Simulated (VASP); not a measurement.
# Sb in VASP: notebook

Aim: see how the results for Sb move with the level of theory and the settings. Levels: r2SCAN, HSE06. Tasks: single point.

All numbers are computed with VASP 6.6.1; they aren't measurements. Logs are shortened: lines on timing, memory, paths and dates and some standing lists are left out, and cuts for length are marked.

**1. The cell of the first run**

The cell holds a slab with vacuum, 2 atoms: a = 4.105 Å, b = 4.105 Å, c = 26.855 Å, α = 90.00°, β = 90.00°, γ = 120.00°.

**2. Single point, r2SCAN**

Input file POSCAR:

```
Sb
1.0
    4.1051830053      0.0000000000      0.0000000000
   -2.0525915027      3.5551927698      0.0000000000
    0.0000000000      0.0000000000     26.8552477996
Sb
2
Direct
    0.3333333333      0.6666666667      0.3149797942
    0.6666666667      0.3333333333      0.3749272228
```

Input file INCAR.step1:

```
  ALGO = Normal
  DIPOL = 0.5 0.5 0.345
  EDIFF = 1E-5
  ENCUT = 440
  GGA = PE
  GGA_COMPAT = F
  IDIPOL = 3
  ISMEAR = 0
  LASPH = T
  LCHARG = F
  LDIPOL = T
  LREAL = F
  LWAVE = T
  NBANDS = 22
  NELM = 120
  NELMDL = -8
  PREC = Accurate
  SIGMA = 0.01
```

Input file INCAR.step2:

```
  ALGO = Normal
  DIPOL = 0.5 0.5 0.345
  EDIFF = 1E-6
  ENCUT = 440
  GGA_COMPAT = F
  IDIPOL = 3
  ISIF = 2
  ISMEAR = 0
  ISTART = 1
  LASPH = T
  LCHARG = F
  LDIPOL = T
  LMIXTAU = T
  LREAL = F
  LWAVE = F
  METAGGA = R2SCAN
  NBANDS = 22
  NELM = 120
  PREC = Accurate
  SIGMA = 0.01
```

Input file KPOINTS:

```
k-points
0
Gamma
  12 12 1
```

Potentials or basis: VASP PAW PBE potentials, release 64 (Sb_d_GW).

On the command line:

```bash
$ cat potpaw_PBE.64/Sb_d_GW/POTCAR > POTCAR
$ cp INCAR.step1 INCAR
$ mpirun -np 1 vasp_std > vasp.out
$ cp INCAR.step2 INCAR
$ mpirun -np 1 vasp_std > vasp.out
```

OUTCAR:

```text
EDIFF = 1E-6
   ENCUT = 440
   ISIF = 2
   ISMEAR = 0
   ISTART = 1
   LASPH = T
   LREAL = F
   METAGGA = R2SCAN
   NELM = 120
   PREC = Accurate

 ion  position               nearest neighbor table
   1  0.333  0.667  0.315-   2 2.87   2 2.87   2 2.87
   2  0.667  0.333  0.375-   1 2.87   1 2.87   1 2.87

  LATTYP: Found a hexagonal cell.
 ALAT       =     4.1051830053
 C/A-ratio  =     6.5417906498

  Lattice vectors:

 A1 = (   4.1051830053,   0.0000000000,   0.0000000000)
 A2 = (  -2.0525915027,   3.5551927698,   0.0000000000)
 A3 = (   0.0000000000,   0.0000000000,  26.8552477996)

Analysis of symmetry for initial positions (statically):
=====================================================================
 Subroutine PRICEL returns:
 Original cell was already a primitive cell.

 Routine SETGRP: Setting up the symmetry group for a
 hexagonal supercell.

 Subroutine GETGRP returns: Found 12 space group operations
 (whereof  6 operations were pure point group operations)
 out of a pool of 24 trial point group operations.

The static configuration has the point symmetry C_3v.
 The point group associated with its full space group is D_3d.

Analysis of symmetry for dynamics (positions and initial velocities):
=====================================================================
 Subroutine PRICEL returns:
 Original cell was already a primitive cell.

 Routine SETGRP: Setting up the symmetry group for a
 hexagonal supercell.

 Subroutine GETGRP returns: Found 12 space group operations
 (whereof  6 operations were pure point group operations)
 out of a pool of 24 trial point group operations.

The dynamic configuration has the point symmetry C_3v.
 The point group associated with its full space group is D_3d.

 Subroutine INISYM returns: Found 12 space group operations
 (whereof  6 operations are pure point group operations),
 and found     1 'primitive' translations

----------------------------------------------------------------------------------------

                                     Primitive cell

  volume of cell :     391.9447

  direct lattice vectors                    reciprocal lattice vectors
     4.105183005  0.000000000  0.000000000     0.243594500  0.140639350  0.000000000
    -2.052591503  3.555192770  0.000000000     0.000000000  0.281278700  0.000000000
     0.000000000  0.000000000 26.855247800     0.000000000  0.000000000  0.037236670

  length of vectors
     4.105183005  4.105183005 26.855247800     0.281278700  0.281278700  0.037236670

  position of ions in fractional coordinates (direct lattice)
     0.333333333  0.666666667  0.314979794
     0.666666667  0.333333333  0.374927223

  ion indices of the primitive-cell ions
   primitive index   ion index
                 1           1
                 2           2

----------------------------------------------------------------------------------------

 KPOINTS: k-points

Automatic generation of k-mesh.
 Grid dimensions read from file:
 generate k-points for:   12   12    1

 Generating k-lattice:

  Cartesian coordinates                     Fractional coordinates (reciprocal lattice)
     0.020299542  0.011719946  0.000000000     0.083333333 -0.000000000  0.000000000
     0.000000000  0.023439892  0.000000000     0.000000000  0.083333333  0.000000000
     0.000000000  0.000000000  0.037236670     0.000000000  0.000000000  1.000000000

  Length of vectors
     0.023439892  0.023439892  0.037236670

  Shift w.r.t. Gamma in fractional coordinates (k-lattice)
     0.000000000  0.000000000  0.000000000

 Subroutine IBZKPT returns following result:
 ===========================================

 Found     19 irreducible k-points:

 Following reciprocal coordinates:
            Coordinates               Weight
  0.000000  0.000000  0.000000      1.000000
  0.083333  0.000000  0.000000      6.000000
  0.166667  0.000000  0.000000      6.000000
  0.250000  0.000000  0.000000      6.000000
  0.333333  0.000000  0.000000      6.000000
  0.416667  0.000000  0.000000      6.000000
[... 11 lines left out ...]
  0.333333  0.250000  0.000000     12.000000
  0.333333  0.333333  0.000000      2.000000
   k-points           NKPTS =     19   k-points in BZ     NKDIM =     19   number of bands    NBANDS=     22
   number of dos      NEDOS =    301   number of ions     NIONS =      2
   total plane-waves  NPLWV = 150528
   dimension x,y,z NGX =    28 NGY =   28 NGZ =  192
   dimension x,y,z NGXF=    56 NGYF=   56 NGZF=  384
   ions per type =               2
   NGX,Y,Z   is equivalent  to a cutoff of  11.34, 11.34, 11.89 a.u.
   NGXF,Y,Z  is equivalent  to a cutoff of  22.68, 22.68, 23.77 a.u.
 SYSTEM =  unknown system
   PREC   = accura    normal or accurate (medium, high low for compatibility)
   ISTART =      1    job   : 0-new  1-cont  2-samecut
   ICHARG =      0    charge: 1-file 2-atom 10-const
   ISPIN  =      1    spin polarized calculation?
   LNONCOLLINEAR =      F non collinear calculations
   LSORBIT =      F    spin-orbit coupling
   LASPH  =      T    aspherical Exc in radial PAW
   ENCUT  =  440.0 eV  32.34 Ry    5.69 a.u.   7.02  7.02 45.93*2*pi/ulx,y,z
   NELM   =    120;   NELMIN=  2; NELMDL=  0     # of ELM steps
   EDIFF  = 0.1E-05   stopping-criterion for ELM
   LREAL  =      F    real-space projection
   EDIFFG = 0.1E-04   stopping-criterion for IOM
   NSW    =      0    number of steps for IOM
   IBRION =     -1    ionic relax: 0-MD 1-quasi-New 2-CG
   NFREE  =      0    steps in history (QN), initial steepest desc. (CG)
   ISIF   =      2    stress and relaxation
   ISYM   =      2    0-nonsym 1-usesym 2-fastsym
   POTIM  = 0.5000    time-step for ionic-motion
   TEBEG  =    0.0;   TEEND  =   0.0 temperature during run
   PSTRESS=    0.0 pullay stress
   NELECT =      30.0000    total number of electrons
   NUPDOWN=      -1.0000    fix difference up-down
   EMIN   =  10.00;   EMAX   =-10.00  energy-range for DOS
   EFERMI =   0.00;   METHOD = LEGACY
   ISMEAR =     0;   SIGMA  =   0.01  broadening in eV -4-tet -1-fermi 0-gaus
   EFERMI_NEDOS =   21; number of points for ismear=-14 and -15
   IALGO  =     38    algorithm
   IMIX   =      4    mixing-type and parameters
     AMIX     =   0.40;   BMIX     =  1.00
     AMIX_MAG =   1.60;   BMIX_MAG =  1.00
  volume/ion in A,a.u.               =     195.97      1322.49
  Fermi-wavevector in a.u.,A,eV,Ry     =   0.695089  1.313527  6.573634  0.483148
  Thomas-Fermi vector in A             =   1.777764
   LORBIT       =      0    0 simple, 1 ext, 2 COOP (PROOUT), +10 PAW based schemes
   METAGGA = R2SCAN    functional components
   LHFCALC =     F    Hartree Fock is set to
   AEXX    =    0.0000 exact exchange contribution
   IVDW    =     0    specifies the selected vdW correction
   LEPSILON=     F    determine dielectric tensor
   LRPA    =     F    only Hartree local field effects (RPA)
 non-spin polarized calculation
 Gauss-broadening in eV      SIGMA  =   0.01
  energy-cutoff  :      440.00
  volume of cell :      391.94
 maximum number of plane-waves:      8251
 NGX is ok and might be reduce to    28

 dipolmoment           0.000000      0.000000      0.000000 electrons x Angstroem

 number of electron      29.9999969 magnetization

 dipolmoment           0.000000      0.000000     -0.000000 electrons x Angstroem

 Free energy of the ion-electron system (eV)
  ---------------------------------------------------
  ext. energy  EPLUGINS =         0.00000000
  ---------------------------------------------------
  free energy    TOTEN  =       -51.30523359 eV

  energy without entropy =      -51.30523359  energy(sigma->0) =      -51.30523359

 E-fermi :  -3.6208     XC(G=0):  -2.0416

 val. band max:       -3.6716528589   @ k =   0.0000   0.0000   0.0000
 cond. band min:      -2.0546258467   @ k =   0.3333   0.0000   0.0000
 fundamental gap:      1.6170270122
 Fermi energy:        -3.6207967044

 k-point     1 :       0.0000    0.0000    0.0000
  band No.  band energies     occupation
      1     -32.9197      2.00000
      2     -32.9197      2.00000
      3     -32.8327      2.00000
      4     -32.8327      2.00000
      5     -32.7784      2.00000
      6     -32.7057      2.00000
[... 14 lines left out ...]
     21       1.8304      0.00000
     22       2.0692      0.00000

 k-point     2 :       0.0833    0.0000    0.0000
  band No.  band energies     occupation
      1     -32.9191      2.00000
      2     -32.9156      2.00000
      3     -32.8321      2.00000
      4     -32.8301      2.00000
      5     -32.7774      2.00000
      6     -32.7075      2.00000
[... 14 lines left out ...]
     21       1.9098      0.00000
     22       2.1551      0.00000

 k-point     3 :       0.1667    0.0000    0.0000
  band No.  band energies     occupation
      1     -32.9177      2.00000
      2     -32.9040      2.00000
      3     -32.8304      2.00000
      4     -32.8224      2.00000
      5     -32.7741      2.00000
      6     -32.7129      2.00000
[... 14 lines left out ...]
     21       2.1337      0.00000
     22       2.3993      0.00000

 k-point     4 :       0.2500    0.0000    0.0000
  band No.  band energies     occupation
      1     -32.9156      2.00000
      2     -32.8861      2.00000
      3     -32.8279      2.00000
      4     -32.8107      2.00000
      5     -32.7683      2.00000
      6     -32.7217      2.00000
[... 14 lines left out ...]
     21       2.5012      0.00000
     22       2.7698      0.00000

 k-point     5 :       0.3333    0.0000    0.0000
  band No.  band energies     occupation
      1     -32.9134      2.00000
      2     -32.8657      2.00000
      3     -32.8229      2.00000
      4     -32.7960      2.00000
      5     -32.7607      2.00000
      6     -32.7334      2.00000
[... 292 lines left out ...]
 k-point    17 :       0.2500    0.2500    0.0000
  band No.  band energies     occupation
      1     -32.9122      2.00000
      2     -32.8323      2.00000
      3     -32.8120      2.00000
      4     -32.7892      2.00000
      5     -32.7591      2.00000
      6     -32.7450      2.00000
[... 14 lines left out ...]
     21       3.7253      0.00000
     22       3.8083      0.00000

 k-point    18 :       0.3333    0.2500    0.0000
  band No.  band energies     occupation
      1     -32.9115      2.00000
      2     -32.8184      2.00000
      3     -32.7996      2.00000
      4     -32.7802      2.00000
      5     -32.7750      2.00000
      6     -32.7469      2.00000
[... 14 lines left out ...]
     21       4.2447      0.00000
     22       4.5077      0.00000

 k-point    19 :       0.3333    0.3333    0.0000
  band No.  band energies     occupation
      1     -32.9114      2.00000
      2     -32.7992      2.00000
      3     -32.7992      2.00000
      4     -32.7951      2.00000
      5     -32.7632      2.00000
      6     -32.7632      2.00000
[... 14 lines left out ...]
     21       4.3310      0.00000
     22       4.7961      0.00000

------------------------ aborting loop because EDIFF is reached ----------------------------------------

 vacuum level on the upper side and lower side of the slab       (xc-potential included)         0.004         0.002

  FORCE on cell =-STRESS in cart. coord.  units (eV):
  Direction    XX          YY          ZZ          XY          YZ          ZX
  --------------------------------------------------------------------------------------
  -------------------------------------------------------------------------------------
  Total       -0.0800204     -0.0800204      0.0034824      0.0000000      0.0000000     -0.0000000
  in kB       -0.3271043     -0.3271043      0.0142354      0.0000000      0.0000000     -0.0000000
  external PRESSURE =      -0.2133244 kB  Pullay stress =       0.0000000 kB

 VOLUME and BASIS-vectors are now :
 -----------------------------------------------------------------------------
  energy-cutoff  :      440.00
  volume of cell :      391.94
      direct lattice vectors                 reciprocal lattice vectors
     4.105183005  0.000000000  0.000000000     0.243594500  0.140639350  0.000000000
    -2.052591503  3.555192770  0.000000000     0.000000000  0.281278700  0.000000000
     0.000000000  0.000000000 26.855247800     0.000000000  0.000000000  0.037236670

 POSITION                                       TOTAL-FORCE (eV/Angst)
 -----------------------------------------------------------------------------------
     -0.00000      2.37013      8.45886        -0.000000     -0.000000     -0.035080
      2.05259      1.18506     10.06876         0.000000      0.000000      0.035080
 -----------------------------------------------------------------------------------
    total drift:                                0.000000      0.000000      0.000247

  FREE ENERGIE OF THE ION-ELECTRON SYSTEM (eV)
  ---------------------------------------------------
  free  energy   TOTEN  =       -51.3052335915 eV

  energy  without entropy=      -51.3052335915  energy(sigma->0) =      -51.30523359

 vacuum level on the upper side and lower side of the slab         1.475         1.470
```

Run time: 13 min. Hardware: 1 thread of Intel Xeon 6975P-C (Granite Rapids), shared host; peak memory 0.47 GiB.

Results:

```yaml
Free_energy: -51.3052 eV
Largest_force: 0.035 eV/Å
Band_gap_on_the_k_mesh: 1.62 eV (least direct gap 2.04 eV)
```

Forces on the atoms (eV/Å):
```
Sb   0.000  0.000 -0.035
Sb   0.000  0.000  0.035
```

Caveat: the PAW data sets were made with another functional, which shifts forces and pressure a little; spin-orbit coupling is left out, which moves the levels of the heavy elements.

[end of part 1 of 2]
